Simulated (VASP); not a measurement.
A run of VASP 6.6.1 is set up as follows.

INCAR

```
PREC     = Accurate       # precision mode
ENCUT    = 600            # plane-wave cutoff, eV
EDIFF    = 1E-6           # SCF threshold, eV
ISMEAR   = 0              # smearing method
SIGMA    = 0.1            # smearing width, eV
LREAL    = F              # projectors in reciprocal space
LASPH    = T              # aspherical terms in the spheres
NELM     = 120            # most SCF steps
ALGO     = Normal         # electronic algorithm
ISIF     = 2              # what is computed and relaxed
LWAVE    = F              # write WAVECAR
LCHARG   = F              # write CHGCAR
GGA      = PE             # functional
NBANDS   = 59             # bands
GGA_COMPAT= F
```

The input KPOINTS:

```
Automatic mesh
0
Gamma
  4 4 4
```

POSCAR

```
SiGe3O8
1.0
    4.4145658006     -2.8529048569      0.0079388901
    4.4145658006      2.8529048569      0.0079388901
    0.0078501599      0.0000000000      4.4296003379
Si Ge O
1 3 8
Direct
    0.0000000000      0.0000000000      0.0000000000
    0.5000000000      0.5000000000      0.0000000000
    0.0000000000      0.5000000000      0.5000000000
    0.5000000000      0.0000000000      0.5000000000
    0.8478531359      0.8478531359      0.2931889389
    0.3509396863      0.3509396863      0.3147697247
    0.6490603137      0.6490603137      0.6852302753
    0.1521468641      0.1521468641      0.7068110611
    0.8572262367      0.3317000822      0.1876765933
    0.3317000822      0.8572262367      0.1876765933
    0.1427737633      0.6682999178      0.8123234067
    0.6682999178      0.1427737633      0.8123234067
```

Potentials or basis: VASP PAW PBE potentials, release 64 (Si, Ge_d, O).

The run is started by

```bash
$ cat potpaw_PBE.64/Si/POTCAR potpaw_PBE.64/Ge_d/POTCAR potpaw_PBE.64/O/POTCAR > POTCAR
$ mpirun -np 1 vasp_std > vasp.out
```

Task: Estimate the largest force.

Result: 0.020 eV/Å.

Task: What does it give for the band gap on the k mesh?

Result: 1.90 eV.

Task: Predict the pressure.

Result: -0.2 GPa.

Stress tensor (GPa, compression positive):
```
-0.31  0.00  0.06
 0.00  0.10  0.00
 0.06  0.00 -0.27
```

The PBE single point behind this (12 atoms in its input) took 6.7 min of wall time on one MPI rank of virtual AMD Turin. The host was shared, so the time is rough.
